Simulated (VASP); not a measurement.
Write the native input for VASP 6.6.1 that does the following.

| Item | Value |
| --- | --- |
| Task | single point |
| Functional | PBE |
| Potentials or basis | VASP PAW PBE potentials, release 64 (Co) |
| Cutoff | 600 eV |
| k mesh | 2 × 2 × 2 |
| Occupations | fermi-dirac, width 0.05 eV |
| Spin | non-collinear spin, typed start |
| Starting moments | [[0.0, 0.0, 2.2], [0.0, 0.0, 0.6]] μB |
| Dipole correction | no |
| Further INCAR settings | ALGO = Normal; EDIFF = 1e-06; NBANDS = 30 |

The structure of Co lies in POSCAR:

```
Co
1.0
    2.5000000000      0.0000000000      0.0000000000
   -1.2499800000      2.1650300000      0.0000000000
    0.0000000000      0.0000000000      4.0824000000
Co
2
Direct
    0.3333330000      0.6666670000      0.2500000000
    0.6666670000      0.3333330000      0.7500000000
```

These files were run (other wordings do the same):

INCAR

```
SYSTEM = Co
  PREC = Accurate
  ENCUT = 600
  EDIFF = 1E-6
  ISMEAR = -1
  SIGMA = 0.05
  LREAL = .FALSE.
  LASPH = .TRUE.
  NELM = 200
  ALGO = Normal
  ISIF = 2
  LWAVE = .FALSE.
  LCHARG = .FALSE.
  LNONCOLLINEAR = .TRUE.
  MAGMOM = 0 0 2.2 0 0 0.6
  LORBIT = 11
  LMAXMIX = 4
  GGA = PE
  NBANDS = 30
  GGA_COMPAT = .FALSE.
```

KPOINTS

```
Automatic mesh
0
G
  2 2 2
  0 0 0
```

Potentials or basis: VASP PAW PBE potentials, release 64 (Co).

Command:

```console
$ cat potpaw_PBE.64/Co/POTCAR > POTCAR
$ mpirun -np 1 vasp_ncl > vasp.out
```

Results of the run:

```yaml
Pressure: 4.5 GPa
Largest_force: 0.003 eV/Å
Band_gap_on_the_k_mesh: zero (bands 18 and 19 overlap by 2.16 eV)
Net_moment: 3.00 μB per cell
Valence_electrons_inside_the_program's_atomic_spheres: Co 8.26
```

Caveat: the k points lie up to 1.45 Å⁻¹ apart, too coarse for converged energies and pressures of a metal.

Run time: 100 s on 1 thread of Intel Xeon 8481C (shared host), peak memory 0.21 GiB.
